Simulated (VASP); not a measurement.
# SnSe2 in VASP: single point with PBE+D4

Aim: the single point of SnSe2 with PBE+D4.

Program: VASP 6.6.1. These are calculated values, not measurements. Logs are shortened: lines on timing, memory, paths and dates and some standing lists are left out, and cuts for length are marked.

### Step 1. The cell of the first run

The cell holds a sheet with vacuum, 3 atoms: a = 3.819 Å, b = 3.819 Å, c = 30.160 Å, α = 90.00°, β = 90.00°, γ = 120.00°.

### Step 2. Single point, PBE+D4

Input file INCAR:

```
SYSTEM = SnSe2
ALGO     = Normal         ! electronic algorithm
DIPOL    = 0.5 0.5 0.285
EDIFF    = 1E-6           ! SCF threshold, eV
ENCUT    = 400            ! plane-wave cutoff, eV
GGA      = PE             ! functional
GGA_COMPAT= .False.      
IDIPOL   = 3            
ISIF     = 2              ! what is computed and relaxed
ISMEAR   = 0              ! smearing method
IVDW     = 13             ! dispersion correction
LASPH    = .True.         ! aspherical terms in the spheres
LCHARG   = .False.        ! write CHGCAR
LDIPOL   = .True.       
LREAL    = .False.        ! projectors in reciprocal space
LWAVE    = .False.        ! write WAVECAR
NBANDS   = 20             ! bands
NELM     = 120            ! most SCF steps
NELMDL   = -8           
PREC     = Accurate       ! precision mode
SIGMA    = 0.03           ! smearing width, eV
```

Input file KPOINTS:

```
k-points
0
Gamma
  12 12 1
  0 0 0
```

Input file POSCAR:

```
SnSe2
1.0
    3.8187380640      0.0000000000      0.0000000000
   -1.9093690320      3.3071241738      0.0000000000
    0.0000000000      0.0000000000     30.1599999976
Se Sn
2 1
Direct
    0.3333333333      0.6666666667      0.2317563879
    0.6666666667      0.3333333333      0.3378722594
    0.0000000000      0.0000000000      0.2848143236
```

Potentials or basis: VASP PAW PBE potentials, release 64 (Se, Sn_d).

The run is started by

```
$ cat potpaw_PBE.64/Se/POTCAR potpaw_PBE.64/Sn_d/POTCAR > POTCAR
$ mpirun -np 1 vasp_std > vasp.out
```

OUTCAR:

```text
SYSTEM = SnSe2
   EDIFF = 1E-6
   ENCUT = 400
   GGA = PE
   ISIF = 2
   ISMEAR = 0
   IVDW = 13
   LASPH = .True.
   LREAL = .False.
   NELM = 120
   NELMDL = -8
   PREC = Accurate

 ion  position               nearest neighbor table
   1  0.333  0.667  0.232-   3 2.72   3 2.72   3 2.72
   2  0.667  0.333  0.338-   3 2.72   3 2.72   3 2.72
   3  0.000  0.000  0.285-   1 2.72   1 2.72   1 2.72   2 2.72   2 2.72   2 2.72

  LATTYP: Found a hexagonal cell.
 ALAT       =     3.8187380640
 C/A-ratio  =     7.8978970257

  Lattice vectors:

 A1 = (   3.8187380640,   0.0000000000,   0.0000000000)
 A2 = (  -1.9093690320,   3.3071241738,   0.0000000000)
 A3 = (   0.0000000000,   0.0000000000,  30.1599999976)

Analysis of symmetry for initial positions (statically):
=====================================================================
 Subroutine PRICEL returns:
 Original cell was already a primitive cell.

 Routine SETGRP: Setting up the symmetry group for a
 hexagonal supercell.

 Subroutine GETGRP returns: Found 12 space group operations
 (whereof  6 operations were pure point group operations)
 out of a pool of 24 trial point group operations.

The static configuration has the point symmetry C_3v.
 The point group associated with its full space group is D_3d.

Analysis of symmetry for dynamics (positions and initial velocities):
=====================================================================
 Subroutine PRICEL returns:
 Original cell was already a primitive cell.

 Routine SETGRP: Setting up the symmetry group for a
 hexagonal supercell.

 Subroutine GETGRP returns: Found 12 space group operations
 (whereof  6 operations were pure point group operations)
 out of a pool of 24 trial point group operations.

The dynamic configuration has the point symmetry C_3v.
 The point group associated with its full space group is D_3d.

 Subroutine INISYM returns: Found 12 space group operations
 (whereof  6 operations are pure point group operations),
 and found     1 'primitive' translations

----------------------------------------------------------------------------------------

                                     Primitive cell

  volume of cell :     380.8919

  direct lattice vectors                    reciprocal lattice vectors
     3.818738064  0.000000000  0.000000000     0.261866612  0.151188759  0.000000000
    -1.909369032  3.307124174  0.000000000     0.000000000  0.302377518  0.000000000
     0.000000000  0.000000000 30.159999998     0.000000000  0.000000000  0.033156499

  length of vectors
     3.818738064  3.818738064 30.159999998     0.302377518  0.302377518  0.033156499

  position of ions in fractional coordinates (direct lattice)
     0.333333333  0.666666667  0.231756388
     0.666666667  0.333333333  0.337872259
     0.000000000  0.000000000  0.284814324

  ion indices of the primitive-cell ions
   primitive index   ion index
                 1           1
                 2           2
                 3           3

----------------------------------------------------------------------------------------

 KPOINTS: k-points

Automatic generation of k-mesh.
 Grid dimensions read from file:
 generate k-points for:   12   12    1

 Generating k-lattice:

  Cartesian coordinates                     Fractional coordinates (reciprocal lattice)
     0.021822218  0.012599063  0.000000000     0.083333333 -0.000000000  0.000000000
     0.000000000  0.025198127  0.000000000     0.000000000  0.083333333  0.000000000
     0.000000000  0.000000000  0.033156499     0.000000000  0.000000000  1.000000000

  Length of vectors
     0.025198127  0.025198127  0.033156499

  Shift w.r.t. Gamma in fractional coordinates (k-lattice)
     0.000000000  0.000000000  0.000000000

 Subroutine IBZKPT returns following result:
 ===========================================

 Found     19 irreducible k-points:

 Following reciprocal coordinates:
            Coordinates               Weight
  0.000000  0.000000  0.000000      1.000000
  0.083333 -0.000000  0.000000      6.000000
  0.166667 -0.000000  0.000000      6.000000
  0.250000 -0.000000  0.000000      6.000000
  0.333333 -0.000000  0.000000      6.000000
  0.416667 -0.000000  0.000000      6.000000
[... 11 lines left out ...]
  0.333333  0.250000  0.000000     12.000000
  0.333333  0.333333  0.000000      2.000000
   k-points           NKPTS =     19   k-points in BZ     NKDIM =     19   number of bands    NBANDS=     20
   number of dos      NEDOS =    301   number of ions     NIONS =      3
   total plane-waves  NPLWV = 156800
   dimension x,y,z NGX =    28 NGY =   28 NGZ =  200
   dimension x,y,z NGXF=    56 NGYF=   56 NGZF=  400
   ions per type =               2   1
   NGX,Y,Z   is equivalent  to a cutoff of  12.19, 12.19, 11.02 a.u.
   NGXF,Y,Z  is equivalent  to a cutoff of  24.38, 24.38, 22.05 a.u.
 SYSTEM =  SnSe2
   PREC   = accura    normal or accurate (medium, high low for compatibility)
   ISTART =      0    job   : 0-new  1-cont  2-samecut
   ICHARG =      2    charge: 1-file 2-atom 10-const
   ISPIN  =      1    spin polarized calculation?
   LNONCOLLINEAR =      F non collinear calculations
   LSORBIT =      F    spin-orbit coupling
   LASPH  =      T    aspherical Exc in radial PAW
   ENCUT  =  400.0 eV  29.40 Ry    5.42 a.u.   6.23  6.23 49.18*2*pi/ulx,y,z
   NELM   =    120;   NELMIN=  2; NELMDL= -8     # of ELM steps
   EDIFF  = 0.1E-05   stopping-criterion for ELM
   LREAL  =      F    real-space projection
   EDIFFG = 0.1E-04   stopping-criterion for IOM
   NSW    =      0    number of steps for IOM
   IBRION =     -1    ionic relax: 0-MD 1-quasi-New 2-CG
   NFREE  =      0    steps in history (QN), initial steepest desc. (CG)
   ISIF   =      2    stress and relaxation
   ISYM   =      2    0-nonsym 1-usesym 2-fastsym
   POTIM  = 0.5000    time-step for ionic-motion
   TEBEG  =    0.0;   TEEND  =   0.0 temperature during run
   PSTRESS=    0.0 pullay stress
   NELECT =      26.0000    total number of electrons
   NUPDOWN=      -1.0000    fix difference up-down
   EMIN   =  10.00;   EMAX   =-10.00  energy-range for DOS
   EFERMI =   0.00;   METHOD = LEGACY
   ISMEAR =     0;   SIGMA  =   0.03  broadening in eV -4-tet -1-fermi 0-gaus
   EFERMI_NEDOS =   21; number of points for ismear=-14 and -15
   IALGO  =     38    algorithm
   IMIX   =      4    mixing-type and parameters
     AMIX     =   0.40;   BMIX     =  1.00
     AMIX_MAG =   1.60;   BMIX_MAG =  1.00
  volume/ion in A,a.u.               =     126.96       856.80
  Fermi-wavevector in a.u.,A,eV,Ry     =   0.669060  1.264341  6.090538  0.447642
  Thomas-Fermi vector in A             =   1.744161
   LORBIT       =      0    0 simple, 1 ext, 2 COOP (PROOUT), +10 PAW based schemes
   GGA     = PE    functional components
   LHFCALC =     F    Hartree Fock is set to
   AEXX    =    0.0000 exact exchange contribution
   IVDW    =    13    specifies the selected vdW correction
   LEPSILON=     F    determine dielectric tensor
   LRPA    =     F    only Hartree local field effects (RPA)
 non-spin polarized calculation
 Gauss-broadening in eV      SIGMA  =   0.03
  energy-cutoff  :      400.00
  volume of cell :      380.89
 maximum number of plane-waves:      6947
 NGX is ok and might be reduce to    28

 dipolmoment           0.000000      0.000000     -0.000005 electrons x Angstroem

 number of electron      26.0000009 magnetization

 dipolmoment           0.000000      0.000000      0.000005 electrons x Angstroem

 Free energy of the ion-electron system (eV)
  ---------------------------------------------------
  ext. energy  EPLUGINS =         0.00000000
  ---------------------------------------------------
  free energy    TOTEN  =       -11.85178634 eV

  energy without entropy =      -11.85178634  energy(sigma->0) =      -11.85178634

 E-fermi :  -3.7595     XC(G=0):  -2.2959

 val. band max:       -3.9256291875   @ k =   0.0833  -0.0000   0.0000
 cond. band min:      -3.1510593713   @ k =   0.5000  -0.0000   0.0000
 fundamental gap:      0.7745698162
 Fermi energy:        -3.7594703393

 k-point     1 :       0.0000    0.0000    0.0000
  band No.  band energies     occupation
      1     -25.0897      2.00000
      2     -25.0897      2.00000
      3     -25.0495      2.00000
      4     -25.0400      2.00000
      5     -25.0400      2.00000
      6     -17.4536      2.00000
[... 12 lines left out ...]
     19       1.6705      0.00000
     20       2.1125      0.00000

 k-point     2 :       0.0833   -0.0000    0.0000
  band No.  band energies     occupation
      1     -25.0921      2.00000
      2     -25.0869      2.00000
      3     -25.0477      2.00000
      4     -25.0419      2.00000
      5     -25.0400      2.00000
      6     -17.3868      2.00000
[... 12 lines left out ...]
     19       1.8341      0.00000
     20       2.2208      0.00000

 k-point     3 :       0.1667   -0.0000    0.0000
  band No.  band energies     occupation
      1     -25.0997      2.00000
      2     -25.0799      2.00000
      3     -25.0477      2.00000
      4     -25.0414      2.00000
      5     -25.0394      2.00000
      6     -17.1915      2.00000
[... 12 lines left out ...]
     19       2.2324      0.00000
     20       2.5304      0.00000

 k-point     4 :       0.2500   -0.0000    0.0000
  band No.  band energies     occupation
      1     -25.1114      2.00000
      2     -25.0720      2.00000
      3     -25.0537      2.00000
      4     -25.0368      2.00000
      5     -25.0333      2.00000
      6     -16.8849      2.00000
[... 314 lines left out ...]
 k-point    18 :       0.3333    0.2500    0.0000
  band No.  band energies     occupation
      1     -25.1140      2.00000
      2     -25.0877      2.00000
      3     -25.0500      2.00000
      4     -25.0360      2.00000
      5     -25.0183      2.00000
      6     -15.7453      2.00000
[... 12 lines left out ...]
     19       4.5354      0.00000
     20       4.6558      0.00000

 k-point    19 :       0.3333    0.3333    0.0000
  band No.  band energies     occupation
      1     -25.1012      2.00000
      2     -25.1012      2.00000
      3     -25.0422      2.00000
      4     -25.0422      2.00000
      5     -25.0191      2.00000
      6     -15.5655      2.00000
[... 12 lines left out ...]
     19       4.8075      0.00000
     20       4.8085      0.00000

------------------------ aborting loop because EDIFF is reached ----------------------------------------

 vacuum level on the upper side and lower side of the slab       (xc-potential included)        -0.005        -0.005

  DFT-D4 for vdW energy calculation

  Edisp (eV):   -0.88099

  FORCE on cell =-STRESS in cart. coord.  units (eV):
  Direction    XX          YY          ZZ          XY          YZ          ZX
  --------------------------------------------------------------------------------------
  -------------------------------------------------------------------------------------
  Total       0.00318     0.00318     0.01103     0.00000     0.00000     0.00000
  in kB       0.01339     0.01339     0.04640     0.00000     0.00000     0.00000
  external pressure =        0.02 kB  Pullay stress =        0.00 kB

 VOLUME and BASIS-vectors are now :
 -----------------------------------------------------------------------------
  energy-cutoff  :      400.00
  volume of cell :      380.89
      direct lattice vectors                 reciprocal lattice vectors
     3.818738064  0.000000000  0.000000000     0.261866612  0.151188759  0.000000000
    -1.909369032  3.307124174  0.000000000     0.000000000  0.302377518  0.000000000
     0.000000000  0.000000000 30.159999998     0.000000000  0.000000000  0.033156499

 POSITION                                       TOTAL-FORCE (eV/Angst)
 -----------------------------------------------------------------------------------
     -0.00000      2.20475      6.98977        -0.000000      0.000000     -0.007219
      1.90937      1.10237     10.19023         0.000000     -0.000000      0.007219
      0.00000      0.00000      8.59000        -0.000000      0.000000      0.000000
 -----------------------------------------------------------------------------------
    total drift:                                0.000000      0.000000      0.000173

  FREE ENERGIE OF THE ION-ELECTRON SYSTEM (eV)
  ---------------------------------------------------
  free  energy   TOTEN  =       -12.7327727580 eV

  energy  without entropy=      -12.7327727580  energy(sigma->0) =      -12.73277276

 vacuum level on the upper side and lower side of the slab         2.032         2.032
```

Run time: 4.1 min. Hardware: 1 thread of Intel Xeon 8481C, shared host; peak memory 0.41 GiB.

Results:

| Quantity | Value |
| --- | --- |
| Free energy | -12.7328 eV |
| Largest force | 0.007 eV/Å |
| Band gap on the k mesh | 0.77 eV (least direct gap 1.12 eV) |
| Dispersion energy per atom | -0.294 eV |

Forces in eV/Å, atoms in the order of the input:
```
Se   0.000  0.000 -0.007
Se   0.000  0.000  0.007
Sn   0.000  0.000  0.000
```

Caveat: semilocal functionals underestimate gaps, and a narrow one can read as zero; spin-orbit coupling is left out, which moves the levels of the heavy elements.
